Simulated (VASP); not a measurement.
# Bi2Te3 in VASP: further runs

The runs below take Bi2Te3 through single point, with PBE.

Program: VASP 6.6.1. These are calculated values, not measurements. Logs are shortened: lines on timing, memory, paths and dates and some standing lists are left out, and cuts for length are marked.

## Step 1: The cell of the first run

It takes space group R-3m (No. 166, trigonal). The conventional cell has a = 4.386 Å, b = 4.386 Å, c = 30.497 Å, α = 90.00°, β = 90.00°, γ = 120.00°. Bi (site symmetry 3m) has 6 Te at 3.07 to 3.25 Å within 4.0 Å. Within 4.6 Å of Te (site symmetry -3m) lie 6 Bi at 3.25 Å and 12 Te at 4.39 to 4.55 Å. Te (site symmetry 3m) has 3 Bi at 3.07 Å and 3 Te at 3.64 Å within 4.0 Å.

## Step 2: Single point, PBE

Contents of INCAR:

```
  ALGO = Normal
  EDIFF = 1E-6
  ENCUT = 520
  GGA = PE
  ISIF = 2
  ISMEAR = 0
  LASPH = T
  LCHARG = F
  LREAL = F
  LWAVE = F
  NBANDS = 32
  NELM = 100
  PREC = Accurate
  SIGMA = 0.01
```

Contents of KPOINTS:

```
k-points
0
Gamma
  6 6 6
```

Contents of POSCAR:

```
Bi2Te3
1.0
    2.1930000000      1.2661290000     10.1656670000
   -2.1930000000      1.2661290000     10.1656670000
    0.0000000000     -2.5322580000     10.1656670000
Bi Te
2 3
Direct
    0.4000000000      0.4000000000      0.4000000000
    0.6000000000      0.6000000000      0.6000000000
    0.0000000000      0.0000000000      0.0000000000
    0.2095000000      0.2095000000      0.2095000000
    0.7905000000      0.7905000000      0.7905000000
```

Potentials or basis: VASP PAW PBE potentials, release 64 (Bi_d, Te).

The run is started by

```
$ cat potpaw_PBE.64/Bi_d/POTCAR potpaw_PBE.64/Te/POTCAR > POTCAR
$ mpirun -np 1 vasp_std > vasp.out
```

OUTCAR:

```text
EDIFF = 1E-6
   ENCUT = 520
   GGA = PE
   ISIF = 2
   ISMEAR = 0
   LASPH = T
   LREAL = F
   NELM = 100
   PREC = Accurate

 ion  position               nearest neighbor table
   1  0.400  0.400  0.400-   5 3.07   5 3.07   5 3.07   3 3.25   3 3.25   3 3.25
   2  0.600  0.600  0.600-   4 3.07   4 3.07   4 3.07   3 3.25   3 3.25   3 3.25
   3  0.000  0.000  0.000-   2 3.25   1 3.25   2 3.25   2 3.25   1 3.25   1 3.25
   4  0.209  0.209  0.209-   2 3.07   2 3.07   2 3.07   5 3.64   5 3.64   5 3.64
   5  0.791  0.791  0.791-   1 3.07   1 3.07   1 3.07   4 3.64   4 3.64   4 3.64

  LATTYP: Found a trigonal (rhomboedric) cell.
 ALAT       =    10.4763121946
 COS(alpha) =     0.9123624163

  Lattice vectors:

 A1 = (   2.1930000000,   1.2661290000,  10.1656670000)
 A2 = (  -2.1930000000,   1.2661290000,  10.1656670000)
 A3 = (   0.0000000000,  -2.5322580000,  10.1656670000)

Analysis of symmetry for initial positions (statically):
=====================================================================
 Subroutine PRICEL returns:
 Original cell was already a primitive cell.

 Routine SETGRP: Setting up the symmetry group for a
 trigonal (rhombohedral) supercell.

 Subroutine GETGRP returns: Found 12 space group operations
 (whereof 12 operations were pure point group operations)
 out of a pool of 12 trial point group operations.

The static configuration has the point symmetry D_3d.

Analysis of symmetry for dynamics (positions and initial velocities):
=====================================================================
 Subroutine PRICEL returns:
 Original cell was already a primitive cell.

 Routine SETGRP: Setting up the symmetry group for a
 trigonal (rhombohedral) supercell.

 Subroutine GETGRP returns: Found 12 space group operations
 (whereof 12 operations were pure point group operations)
 out of a pool of 12 trial point group operations.

The dynamic configuration has the point symmetry D_3d.

 Subroutine INISYM returns: Found 12 space group operations
 (whereof 12 operations are pure point group operations),
 and found     1 'primitive' translations

----------------------------------------------------------------------------------------

                                     Primitive cell

  volume of cell :     169.3572

  direct lattice vectors                    reciprocal lattice vectors
     2.193000000  1.266129000 10.165667000     0.227998176  0.131634823  0.032790109
    -2.193000000  1.266129000 10.165667000    -0.227998176  0.131634823  0.032790109
     0.000000000 -2.532258000 10.165667000     0.000000000 -0.263269646  0.032790109

  length of vectors
    10.476312195 10.476312195 10.476312144     0.265303762  0.265303762  0.265303784

  position of ions in fractional coordinates (direct lattice)
     0.400000000  0.400000000  0.400000000
     0.600000000  0.600000000  0.600000000
     0.000000000  0.000000000  0.000000000
     0.209500000  0.209500000  0.209500000
     0.790500000  0.790500000  0.790500000

  ion indices of the primitive-cell ions
   primitive index   ion index
                 1           1
                 2           2
                 3           3
                 4           4
                 5           5

----------------------------------------------------------------------------------------

 KPOINTS: k-points

Automatic generation of k-mesh.
 Grid dimensions read from file:
 generate k-points for:    6    6    6

 Generating k-lattice:

  Cartesian coordinates                     Fractional coordinates (reciprocal lattice)
     0.037999696  0.021939137  0.005465018     0.166666667  0.000000000  0.000000000
    -0.037999696  0.021939137  0.005465018     0.000000000  0.166666667  0.000000000
     0.000000000 -0.043878274  0.005465018     0.000000000  0.000000000  0.166666667

  Length of vectors
     0.044217294  0.044217294  0.044217297

  Shift w.r.t. Gamma in fractional coordinates (k-lattice)
     0.000000000  0.000000000  0.000000000

 Subroutine IBZKPT returns following result:
 ===========================================

 Found     32 irreducible k-points:

 Following reciprocal coordinates:
            Coordinates               Weight
  0.000000  0.000000  0.000000      1.000000
  0.166667 -0.000000  0.000000      6.000000
  0.333333  0.000000  0.000000      6.000000
  0.500000  0.000000  0.000000      3.000000
  0.166667  0.166667  0.000000      6.000000
  0.333333  0.166667  0.000000     12.000000
[... 16 lines left out ...]
  0.500000  0.500000  0.166667      6.000000
 -0.333333  0.500000  0.166667     12.000000
 [... further k-points ...]
   k-points           NKPTS =     32   k-points in BZ     NKDIM =     32   number of bands    NBANDS=     32
   number of dos      NEDOS =    301   number of ions     NIONS =      5
   total plane-waves  NPLWV = 512000
   dimension x,y,z NGX =    80 NGY =   80 NGZ =   80
   dimension x,y,z NGXF=   160 NGYF=  160 NGZF=  160
   ions per type =               2   3
   NGX,Y,Z   is equivalent  to a cutoff of  12.69, 12.69, 12.69 a.u.
   NGXF,Y,Z  is equivalent  to a cutoff of  25.39, 25.39, 25.39 a.u.
 SYSTEM =  unknown system
   PREC   = accura    normal or accurate (medium, high low for compatibility)
   ISTART =      0    job   : 0-new  1-cont  2-samecut
   ICHARG =      2    charge: 1-file 2-atom 10-const
   ISPIN  =      1    spin polarized calculation?
   LNONCOLLINEAR =      F non collinear calculations
   LSORBIT =      F    spin-orbit coupling
   LASPH  =      T    aspherical Exc in radial PAW
   ENCUT  =  520.0 eV  38.22 Ry    6.18 a.u.  19.48 19.48 19.48*2*pi/ulx,y,z
   NELM   =    100;   NELMIN=  2; NELMDL= -5     # of ELM steps
   EDIFF  = 0.1E-05   stopping-criterion for ELM
   LREAL  =      F    real-space projection
   EDIFFG = 0.1E-04   stopping-criterion for IOM
   NSW    =      0    number of steps for IOM
   IBRION =     -1    ionic relax: 0-MD 1-quasi-New 2-CG
   NFREE  =      0    steps in history (QN), initial steepest desc. (CG)
   ISIF   =      2    stress and relaxation
   ISYM   =      2    0-nonsym 1-usesym 2-fastsym
   POTIM  = 0.5000    time-step for ionic-motion
   TEBEG  =    0.0;   TEEND  =   0.0 temperature during run
   PSTRESS=    0.0 pullay stress
   NELECT =      48.0000    total number of electrons
   NUPDOWN=      -1.0000    fix difference up-down
   EMIN   =  10.00;   EMAX   =-10.00  energy-range for DOS
   EFERMI =   0.00;   METHOD = LEGACY
   ISMEAR =     0;   SIGMA  =   0.01  broadening in eV -4-tet -1-fermi 0-gaus
   EFERMI_NEDOS =   21; number of points for ismear=-14 and -15
   IALGO  =     38    algorithm
   IMIX   =      4    mixing-type and parameters
     AMIX     =   0.40;   BMIX     =  1.00
     AMIX_MAG =   1.60;   BMIX_MAG =  1.00
  volume/ion in A,a.u.               =      33.87       228.58
  Fermi-wavevector in a.u.,A,eV,Ry     =   1.075360  2.032136 15.733774  1.156400
  Thomas-Fermi vector in A             =   2.211215
   LORBIT       =      0    0 simple, 1 ext, 2 COOP (PROOUT), +10 PAW based schemes
   GGA     = PE    functional components
   LHFCALC =     F    Hartree Fock is set to
   AEXX    =    0.0000 exact exchange contribution
   IVDW    =     0    specifies the selected vdW correction
   LEPSILON=     F    determine dielectric tensor
   LRPA    =     F    only Hartree local field effects (RPA)
 non-spin polarized calculation
 Gauss-broadening in eV      SIGMA  =   0.01
  energy-cutoff  :      520.00
  volume of cell :      169.36
 maximum number of plane-waves:      4580
 NGX is ok and might be reduce to    80

 number of electron      48.0000004 magnetization

 Free energy of the ion-electron system (eV)
  ---------------------------------------------------
  ext. energy  EPLUGINS =         0.00000000
  ---------------------------------------------------
  free energy    TOTEN  =       -18.33540396 eV

  energy without entropy =      -18.33540396  energy(sigma->0) =      -18.33540396

 E-fermi :   6.3351     XC(G=0):  -9.3291

 val. band max:        6.2233688869   @ k =   0.0000   0.0000   0.0000
 cond. band min:       6.5043343993   @ k =   0.0000   0.0000   0.0000
 fundamental gap:      0.2809655124
 Fermi energy:         6.3350553367

 k-point     1 :       0.0000    0.0000    0.0000
  band No.  band energies     occupation
      1     -16.9962      2.00000
      2     -16.9962      2.00000
      3     -16.9948      2.00000
      4     -16.9948      2.00000
      5     -16.9873      2.00000
      6     -16.9860      2.00000
[... 24 lines left out ...]
     31      11.0341      0.00000
     32      11.5563      0.00000

 k-point     2 :       0.1667   -0.0000    0.0000
  band No.  band energies     occupation
      1     -16.9983      2.00000
      2     -16.9965      2.00000
      3     -16.9935      2.00000
      4     -16.9921      2.00000
      5     -16.9861      2.00000
      6     -16.9848      2.00000
[... 24 lines left out ...]
     31      10.3551      0.00000
     32      11.2220      0.00000

 k-point     3 :       0.3333    0.0000    0.0000
  band No.  band energies     occupation
      1     -17.0033      2.00000
      2     -17.0009      2.00000
      3     -16.9905      2.00000
      4     -16.9885      2.00000
      5     -16.9885      2.00000
      6     -16.9863      2.00000
[... 24 lines left out ...]
     31      10.3409      0.00000
     32      11.3714      0.00000

 k-point     4 :       0.5000    0.0000    0.0000
  band No.  band energies     occupation
      1     -17.0061      2.00000
      2     -17.0034      2.00000
      3     -16.9903      2.00000
      4     -16.9897      2.00000
      5     -16.9876      2.00000
      6     -16.9875      2.00000
[... 24 lines left out ...]
     31       9.8199      0.00000
     32      11.0131      0.00000

 k-point     5 :       0.1667    0.1667    0.0000
  band No.  band energies     occupation
      1     -16.9982      2.00000
      2     -16.9965      2.00000
      3     -16.9935      2.00000
      4     -16.9921      2.00000
      5     -16.9861      2.00000
      6     -16.9847      2.00000
[... 584 lines left out ...]
     31      10.8281      0.00000
     32      11.0235      0.00000

 k-point    22 :      -0.1667    0.3333    0.1667
  band No.  band energies     occupation
      1     -17.0027      2.00000
      2     -17.0006      2.00000
      3     -16.9924      2.00000
      4     -16.9898      2.00000
      5     -16.9874      2.00000
      6     -16.9856      2.00000
[... 24 lines left out ...]
     31      10.1798      0.00000
     32      11.9994      0.00000

 k-point    23 :       0.5000    0.5000    0.1667
  band No.  band energies     occupation
      1     -17.0032      2.00000
      2     -17.0010      2.00000
      3     -16.9905      2.00000
      4     -16.9885      2.00000
      5     -16.9884      2.00000
      6     -16.9863      2.00000
[... 24 lines left out ...]
     31      10.2998      0.00000
     32      11.1803      0.00000

 k-point    24 :      -0.3333    0.5000    0.1667
  band No.  band energies     occupation
      1     -17.0027      2.00000
      2     -17.0006      2.00000
      3     -16.9924      2.00000
      4     -16.9897      2.00000
      5     -16.9874      2.00000
      6     -16.9857      2.00000
[... 24 lines left out ...]
     31      10.8995      0.00000
     32      11.5250      0.00000

 [... further k-points ...]

------------------------ aborting loop because EDIFF is reached ----------------------------------------

  FORCE on cell =-STRESS in cart. coord.  units (eV):
  Direction    XX          YY          ZZ          XY          YZ          ZX
  --------------------------------------------------------------------------------------
  -------------------------------------------------------------------------------------
  Total        2.0523523      2.0523519      1.8695011      0.0000000      0.0000000      0.0000000
  in kB       19.4159561     19.4159518     17.6861211      0.0000000      0.0000000      0.0000000
  external PRESSURE =      18.8393430 kB  Pullay stress =       0.0000000 kB

 VOLUME and BASIS-vectors are now :
 -----------------------------------------------------------------------------
  energy-cutoff  :      520.00
  volume of cell :      169.36
      direct lattice vectors                 reciprocal lattice vectors
     2.193000000  1.266129000 10.165667000     0.227998176  0.131634823  0.032790109
    -2.193000000  1.266129000 10.165667000    -0.227998176  0.131634823  0.032790109
     0.000000000 -2.532258000 10.165667000     0.000000000 -0.263269646  0.032790109

 POSITION                                       TOTAL-FORCE (eV/Angst)
 -----------------------------------------------------------------------------------
      0.00000      0.00000     12.19880         0.000000      0.000000      0.016131
      0.00000      0.00000     18.29820         0.000000     -0.000000     -0.016131
      0.00000      0.00000      0.00000         0.000000     -0.000000     -0.000000
      0.00000      0.00000      6.38912         0.000000     -0.000000      0.024540
      0.00000      0.00000     24.10788         0.000000      0.000000     -0.024540
 -----------------------------------------------------------------------------------
    total drift:                               -0.000000     -0.000000     -0.000000

  FREE ENERGIE OF THE ION-ELECTRON SYSTEM (eV)
  ---------------------------------------------------
  free  energy   TOTEN  =       -18.3354039625 eV

  energy  without entropy=      -18.3354039625  energy(sigma->0) =      -18.33540396
```

Run time: 7.2 min. Hardware: 1 thread of Intel Xeon 6975P-C (Granite Rapids), shared host; peak memory 0.93 GiB.

Results:

```
Free energy            : -18.3354 eV
Pressure               : 1.9 GPa
Largest force          : 0.025 eV/Å
Band gap on the k mesh : 0.28 eV
```

Forces in eV/Å, atoms in the order of the input:
```
Bi   0.000  0.000  0.016
Bi   0.000  0.000 -0.016
Te   0.000  0.000  0.000
Te   0.000  0.000  0.025
Te   0.000  0.000 -0.025
```

Stress tensor (GPa, compression positive):
```
1.94 0.00 0.00
0.00 1.94 0.00
0.00 0.00 1.77
```

Caveat: spin-orbit coupling is left out, which moves the levels of the heavy elements. A k mesh can miss the band edges.

## Step 3: Single point, PBE

Contents of INCAR:

```
PREC = Accurate
ENCUT = 520
EDIFF = 1E-6
ISMEAR = 0
SIGMA = 0.01
LREAL = F
LASPH = T
NELM = 80
ALGO = Normal
ISIF = 2
LWAVE = F
LCHARG = F
GGA = PE
NBANDS = 32
```

Contents of KPOINTS:

```
Automatic mesh
0
Gamma
  6 6 6
```

Edit POSCAR of step 2 so:

```diff
@@ -9,3 +9,3 @@
     0.4000000000      0.4000000000      0.4000000000
-    0.6000000000      0.6000000000      0.6000000000
+    0.5868365177      0.5868365177      0.6263269646
     0.0000000000      0.0000000000      0.0000000000
```

Potentials or basis: VASP PAW PBE potentials, release 64 (Bi_d, Te).

The run is started by

```
$ cat potpaw_PBE.64/Bi_d/POTCAR potpaw_PBE.64/Te/POTCAR > POTCAR
$ mpirun -np 1 vasp_std > vasp.out
```

Run time: 13 min. Hardware: 1 thread of Intel Xeon 6975P-C (Granite Rapids), shared host; peak memory 1.1 GiB.

The run converged. Its results:

| Property | Result |
| --- | --- |
| Free energy | -18.3212 eV |
| Pressure | 1.9 GPa |
| Largest force | 0.290 eV/Å |
| Band gap on the k mesh | 0.28 eV |

Forces in eV/Å, atoms in the order of the input:
```
Bi   0.000 -0.078  0.018
Bi   0.000  0.290  0.004
Te   0.000 -0.021  0.008
Te   0.000 -0.246 -0.006
Te   0.000  0.056 -0.024
```

Stress tensor (GPa, compression positive):
```
1.84 0.00 0.00
0.00 2.16 0.31
0.00 0.31 1.85
```

Levels at points of the mesh, in eV from the valence-band top:
| k point | band 22 | band 23 | band 24 | band 25 | band 26 | band 27 |
| --- | --- | --- | --- | --- | --- | --- |
| (0.00, 0.00, 0.00) | -0.89 | -0.84 | 0.00 | 0.28 | 0.58 | 0.74 |
| (0.50, 0.00, 0.00) | -2.43 | -0.93 | -0.50 | 0.55 | 1.08 | 2.70 |
| (0.00, 0.00, 0.50) | -2.39 | -0.92 | -0.53 | 0.59 | 1.04 | 2.78 |
| (0.50, 0.50, 0.00) | -1.86 | -1.57 | -0.97 | 0.90 | 1.58 | 2.02 |
| (0.50, 0.00, 0.50) | -1.80 | -1.53 | -0.96 | 0.83 | 1.44 | 2.08 |
| (0.50, 0.50, 0.50) | -1.16 | -1.12 | -0.43 | 0.82 | 1.03 | 1.23 |

Caveat: spin-orbit coupling is left out, which moves the levels of the heavy elements.
